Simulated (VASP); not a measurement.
Wanted: the native input for a VASP 6.6.1 run.

* Task: single point
* Functional: PBE
* Potentials or basis: VASP PAW PBE potentials, release 64 (Pt, Se)
* Cutoff: 400 eV
* k mesh: 6 × 6 × 1
* Occupations: gaussian, width 0.1 eV
* Spin: no spin polarisation
* Dipole correction: yes
* Further INCAR settings: ALGO = Normal; EDIFF = 1e-06; NBANDS = 18; NELMDL = -8

The structure of PtSe2 (1T sheet) lies in POSCAR:

```
PtSe2
1.0
    3.3569280000      0.0000000000      0.0000000000
   -1.6784640000      2.9071850000      0.0000000000
    0.0000000000      0.0000000000     18.0000000000
Pt Se
1 2
Direct
    0.3333333300      0.6666666700      0.5000000000
    0.6666666700      0.3333333300      0.5768172200
    0.0000000000      0.0000000000      0.4231827800
```

One way to write it, as run:

INCAR

```
PREC = Accurate
ENCUT = 400
EDIFF = 1E-6
ISMEAR = 0
SIGMA = 0.1
LREAL = F
LASPH = T
NELM = 120
ALGO = Normal
ISIF = 2
LWAVE = F
LCHARG = F
LDIPOL = T
IDIPOL = 3
DIPOL = 0.5 0.5 0.500
GGA = PE
NBANDS = 18
GGA_COMPAT = F
NELMDL = -8
```

KPOINTS

```
regular mesh
0
Gamma
  6 6 1
```

Potentials or basis: VASP PAW PBE potentials, release 64 (Pt, Se).

The run is started by

```bash
$ cat potpaw_PBE.64/Pt/POTCAR potpaw_PBE.64/Se/POTCAR > POTCAR
$ mpirun -np 1 vasp_std > vasp.out
```

It gave:

| Item | Value |
| --- | --- |
| Largest force | 2.674 eV/Å |
| Band gap on the k mesh | 1.18 eV, indirect (least direct gap 1.50 eV) |

Caveat: spin-orbit coupling is left out, which moves the levels of the heavy elements.

Wall time 34 s on 1 thread of AMD EPYC 9R45 (Zen 5) (shared host), peak memory 0.21 GiB.
